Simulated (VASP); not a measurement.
# Si (I4_1/amd) in VASP: single point with LDA

Aim: the single point of Si with LDA.

Program: VASP 6.6.1. These are calculated values, not measurements. Logs are shortened: lines on timing, memory, paths and dates and some standing lists are left out, and cuts for length are marked.

### Step 1. The cell of the first run

The structure is tetragonal, space group I4_1/amd (No. 141). The conventional cell has a = 4.058 Å, b = 4.058 Å, c = 4.784 Å, α = 90.00°, β = 90.00°, γ = 90.00°. Si (site symmetry -4m2) has 4 Si at 2.36 Å within 3.1 Å.

### Step 2. Single point, LDA

Contents of INCAR:

```
  ALGO = Normal
  EDIFF = 1E-6
  ENCUT = 500
  GGA_COMPAT = F
  ISIF = 2
  ISMEAR = -4
  LASPH = T
  LCHARG = F
  LREAL = F
  LWAVE = F
  NBANDS = 11
  NELM = 120
  PREC = Accurate
  SIGMA = 0.05
```

Contents of KPOINTS:

```
k-points
0
Gamma
  12 12 12
```

Contents of POSCAR:

```
Si
1.0
    0.0000000000      2.8697210673      2.3921994817
    2.8697210673      0.0000000000      2.3921994817
    2.8697210673      2.8697210673      0.0000000000
Si
2
Direct
    0.5000000000      0.5000000000      0.5000000000
    0.7500000000      0.7500000000      0.7500000000
```

Potentials or basis: VASP PAW LDA potentials, release 64 (Si).

Run with:

```sh
cat potpaw_LDA.64/Si/POTCAR > POTCAR
mpirun -np 1 vasp_std > vasp.out
```

OUTCAR:

```text
EDIFF = 1E-6
   ENCUT = 500
   ISIF = 2
   ISMEAR = -4
   LASPH = T
   LREAL = F
   NELM = 120
   PREC = Accurate

 ion  position               nearest neighbor table
   1  0.500  0.500  0.500-   2 2.36   2 2.36   2 2.36   2 2.36
   2  0.750  0.750  0.750-   1 2.36   1 2.36   1 2.36   1 2.36

  LATTYP: Found a body centered tetragonal cell.
 ALAT       =     4.0583984536
 C/A-ratio  =     1.1788884256

  Lattice vectors:

 A1 = (   0.0000000000,  -2.8697210673,  -2.3921994817)
 A2 = (   0.0000000000,   2.8697210673,  -2.3921994817)
 A3 = (   2.8697210673,   0.0000000000,   2.3921994817)

Analysis of symmetry for initial positions (statically):
=====================================================================
 Subroutine PRICEL returns:
 Original cell was already a primitive cell.

 Routine SETGRP: Setting up the symmetry group for a
 body centered tetragonal supercell.

 Subroutine GETGRP returns: Found 16 space group operations
 (whereof  8 operations were pure point group operations)
 out of a pool of 16 trial point group operations.

The static configuration has the point symmetry D_2d.
 The point group associated with its full space group is D_4h.

Analysis of symmetry for dynamics (positions and initial velocities):
=====================================================================
 Subroutine PRICEL returns:
 Original cell was already a primitive cell.

 Routine SETGRP: Setting up the symmetry group for a
 body centered tetragonal supercell.

 Subroutine GETGRP returns: Found 16 space group operations
 (whereof  8 operations were pure point group operations)
 out of a pool of 16 trial point group operations.

The dynamic configuration has the point symmetry D_2d.
 The point group associated with its full space group is D_4h.

 Subroutine INISYM returns: Found 16 space group operations
 (whereof  8 operations are pure point group operations),
 and found     1 'primitive' translations

----------------------------------------------------------------------------------------

                                     Primitive cell

  volume of cell :      39.4010

  direct lattice vectors                    reciprocal lattice vectors
     0.000000000  2.869721067  2.392199482    -0.174232961  0.174232961  0.209012670
     2.869721067  0.000000000  2.392199482     0.174232961 -0.174232961  0.209012670
     2.869721067  2.869721067  0.000000000     0.174232961  0.174232961 -0.209012670

[... 92 lines left out ...]
   ISYM   =      2    0-nonsym 1-usesym 2-fastsym
   POTIM  = 0.5000    time-step for ionic-motion
   TEBEG  =    0.0;   TEEND  =   0.0 temperature during run
   PSTRESS=    0.0 pullay stress
   NELECT =       8.0000    total number of electrons
   NUPDOWN=      -1.0000    fix difference up-down
   EMIN   =  10.00;   EMAX   =-10.00  energy-range for DOS
   EFERMI =   0.00;   METHOD = LEGACY
   ISMEAR =    -4;   SIGMA  =   0.05  broadening in eV -4-tet -1-fermi 0-gaus
   EFERMI_NEDOS =   21; number of points for ismear=-14 and -15
   IALGO  =     38    algorithm
   IMIX   =      4    mixing-type and parameters
     AMIX     =   0.40;   BMIX     =  1.00
     AMIX_MAG =   1.60;   BMIX_MAG =  1.00
  volume/ion in A,a.u.               =      19.70       132.95
  Fermi-wavevector in a.u.,A,eV,Ry     =   0.962209  1.818311 12.596892  0.925845
  Thomas-Fermi vector in A             =   2.091648
   LORBIT       =      0    0 simple, 1 ext, 2 COOP (PROOUT), +10 PAW based schemes
   GGA     = CA    functional components
   LHFCALC =     F    Hartree Fock is set to
   AEXX    =    0.0000 exact exchange contribution
   IVDW    =     0    specifies the selected vdW correction
   LEPSILON=     F    determine dielectric tensor
   LRPA    =     F    only Hartree local field effects (RPA)
 non-spin polarized calculation
 Fermi weights with tetrahedron method witout Bloechl corrections
  energy-cutoff  :      500.00
  volume of cell :       39.40
 maximum number of plane-waves:      1021
   NGX = 13   NGY = 13   NGZ = 15

 number of electron       8.0000000 magnetization

 Free energy of the ion-electron system (eV)
  ---------------------------------------------------
  ext. energy  EPLUGINS =         0.00000000
  ---------------------------------------------------
  free energy    TOTEN  =       -11.72161626 eV

  energy without entropy =      -11.72161626  energy(sigma->0) =      -11.72161626

 E-fermi :   5.9411     XC(G=0):  -9.6994

 val. band max:        6.0282556133   @ k =   0.1667   0.0000   0.0000
 cond. band min:       5.6896051818   @ k =   0.5000   0.5000   0.0000
 fundamental gap:     -0.3386504316
 Fermi energy:         5.9410732561

 k-point     1 :       0.0000    0.0000    0.0000
  band No.  band energies     occupation
      1      -6.0956      2.00000
      2       5.6379      2.00000
      3       5.6379      2.00000
      4       6.6928      0.00060
      5       8.2118      0.00000
      6       8.8970      0.00000
      7       8.8970      0.00000
      8       9.0517      0.00000
      9      12.1608      0.00000
     10      13.7665      0.00000
     11      14.5707      0.00000
[... 309 lines left out ...]
 k-point    24 :      -0.4167    0.1667    0.0000
  band No.  band energies     occupation
      1      -3.4574      2.00000
      2      -0.6706      2.00000
      3       3.5330      2.00000
      4       3.6786      2.00000
      5       7.2431      0.00000
      6       9.8895      0.00000
      7      10.6217      0.00000
      8      12.2324      0.00000
      9      15.1132      0.00000
     10      15.3067      0.00000
     11      18.2826      0.00000

 [... further k-points ...]

------------------------ aborting loop because EDIFF is reached ----------------------------------------

  FORCE on cell =-STRESS in cart. coord.  units (eV):
  Direction    XX          YY          ZZ          XY          YZ          ZX
  --------------------------------------------------------------------------------------
  -------------------------------------------------------------------------------------
  Total       -1.2215921     -1.2215921      1.4627946      0.0000000      0.0000000     -0.0000000
  in kB      -49.6741044    -49.6741044     59.4822221      0.0000000      0.0000000     -0.0000000
  external PRESSURE =     -13.2886622 kB  Pullay stress =       0.0000000 kB

 VOLUME and BASIS-vectors are now :
 -----------------------------------------------------------------------------
  energy-cutoff  :      500.00
  volume of cell :       39.40
      direct lattice vectors                 reciprocal lattice vectors
     0.000000000  2.869721067  2.392199482    -0.174232961  0.174232961  0.209012670
     2.869721067  0.000000000  2.392199482     0.174232961 -0.174232961  0.209012670
     2.869721067  2.869721067  0.000000000     0.174232961  0.174232961 -0.209012670

 POSITION                                       TOTAL-FORCE (eV/Angst)
 -----------------------------------------------------------------------------------
      2.86972      2.86972      2.39220        -0.000000     -0.000000     -0.000000
      4.30458      4.30458      3.58830         0.000000      0.000000      0.000000
 -----------------------------------------------------------------------------------
    total drift:                                0.000000      0.000000     -0.000000

  FREE ENERGIE OF THE ION-ELECTRON SYSTEM (eV)
  ---------------------------------------------------
  free  energy   TOTEN  =       -11.7216162642 eV

  energy  without entropy=      -11.7216162642  energy(sigma->0) =      -11.72161626
```

stdout:

```text
POSCAR found type information on POSCAR Si
 POSCAR found :  1 types and       2 ions
 scaLAPACK will be used
 LDA part: xc-table for (Slater(with rela. corr.)+CA(PZ))
 , standard interpolation
 POSCAR, INCAR and KPOINTS ok, starting setup
 FFT: planning ... GRIDC
 FFT: planning ... GRID_SOFT
 FFT: planning ... GRID
 WAVECAR not read
 entering main loop
 -----------------------------------------------------------------------------
|                                                                             |
|           W    W    AA    RRRRR   N    N  II  N    N   GGGG   !!!           |
|           W    W   A  A   R    R  NN   N  II  NN   N  G    G  !!!           |
|           W    W  A    A  R    R  N N  N  II  N N  N  G       !!!           |
|           W WW W  AAAAAA  RRRRR   N  N N  II  N  N N  G  GGG   !            |
|           WW  WW  A    A  R   R   N   NN  II  N   NN  G    G                |
|           W    W  A    A  R    R  N    N  II  N    N   GGGG   !!!           |
|                                                                             |
|     Tetrahedron method does not include variations of the Fermi             |
|     occupations, so forces and stress will be inaccurate. We suggest        |
|     using a different smearing scheme ISMEAR = 1 or 2 for metals in         |
|     relaxations.                                                            |
|                                                                             |
 -----------------------------------------------------------------------------
```

It took 70 s on 1 thread of Intel Xeon (Emerald Rapids), shared host; peak memory 0.17 GiB.

Results:

* Free energy: -11.7216 eV
* Pressure: -1.3 GPa
* Band gap on the k mesh: zero (bands 4 and 5 overlap by 1.33 eV)

Stress tensor (GPa, compression positive):
```
-4.97  0.00  0.00
 0.00 -4.97  0.00
 0.00  0.00  5.95
```

Caveat: the stress differs along the axes, from -5 to 6 GPa; tetrahedron occupations give inexact forces and stress in metals.
